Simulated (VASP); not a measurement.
GeSe:

```
CELL_PARAMETERS angstrom
10.79000 0.00000 0.00000
0.00000 3.82000 0.00000
0.00000 0.00000 4.38000
ATOMIC_POSITIONS crystal
Ge 0.12100 0.75000 0.89400
Ge 0.62100 0.75000 0.60600
Ge 0.37900 0.25000 0.39400
Ge 0.87900 0.25000 0.10600
Se 0.85200 0.75000 0.49700
Se 0.35200 0.75000 0.00300
Se 0.64800 0.25000 0.99700
Se 0.14800 0.25000 0.50300
```

- Program: VASP 6.6.1
- Task: relaxation of cell and atoms
- Functional: PBE
- Potentials or basis: VASP PAW PBE potentials, release 64 (Ge_d, Se)
- Cutoff: 500 eV
- k mesh: 4 × 8 × 6
- Occupations: fermi-dirac, width 0.02 eV
- Spin: no spin polarisation

At the start: pressure 3.2 GPa; volume 22.57 Å³/atom.

Q: How do energy, volume and symmetry change on relaxing?

A: Over 22 steps the energy falls by 14.9 meV/atom and the volume is 24.51 Å³/atom (+8.6 %); space group Pnma (No. 62, to 0.1 Å) before and after.

Step by step:
| step | energy change (eV) | largest force (eV/Å) | pressure (GPa) | volume (Å³) |
| --- | --- | --- | --- | --- |
| 1 | 0.0000 | 0.2661 | 3.24 | 180.53 |
| 2 | -0.0780 | 0.3155 | -1.01 | 192.70 |
| 3 | -0.0925 | 0.1806 | 0.11 | 189.08 |
| 4 | -0.1000 | 0.1407 | 0.09 | 189.85 |
| 5 | -0.1083 | 0.0646 | 0.08 | 191.81 |
| 6 | -0.1117 | 0.0441 | 0.04 | 192.61 |
| 7 | -0.1139 | 0.0372 | -0.02 | 193.75 |
| 8 | -0.1164 | 0.0244 | 0.00 | 194.19 |
| 9 | -0.1181 | 0.0249 | 0.05 | 195.19 |
| 10 | -0.1182 | 0.0175 | 0.03 | 194.99 |
| 11 | -0.1184 | 0.0138 | 0.01 | 195.29 |
| 12 | -0.1185 | 0.0147 | -0.02 | 195.54 |
| 13 | -0.1185 | 0.0157 | -0.01 | 195.65 |
| 14 | -0.1186 | 0.0103 | 0.00 | 195.72 |
| 15 | -0.1187 | 0.0191 | 0.03 | 195.80 |
| 16 | -0.1188 | 0.0159 | -0.02 | 196.03 |
| 17 | -0.1188 | 0.0141 | -0.06 | 196.23 |
| 18 | -0.1189 | 0.0135 | -0.06 | 196.23 |
| 19 | -0.1191 | 0.0120 | -0.04 | 196.22 |
| 20 | -0.1193 | 0.0131 | -0.02 | 196.20 |
| 21 | -0.1194 | 0.0143 | -0.02 | 196.20 |
| 22 | -0.1195 | 0.0070 | -0.02 | 196.06 |

Final structure:
```
Ge Se
1.0
    11.18622    0.00000    0.00000
     0.00000    3.88499    0.00000
     0.00000    0.00000    4.51144
Ge Se
4 4
Direct
  0.12658 0.75000 0.88287
  0.62658 0.75000 0.61713
  0.37342 0.25000 0.38287
  0.87342 0.25000 0.11713
  0.85280 0.75000 0.49927
  0.35280 0.75000 0.00073
  0.64720 0.25000 0.99927
  0.14720 0.25000 0.50073
```

Time and hardware: the PBE cell relaxation behind this (8 atoms in its input) needed 20 min of wall time on 4 MPI ranks of Intel Xeon Platinum 8488C (Sapphire Rapids). The command was `mpirun -np 4 vasp_std > vasp.out`. The host was shared, so the time is rough.
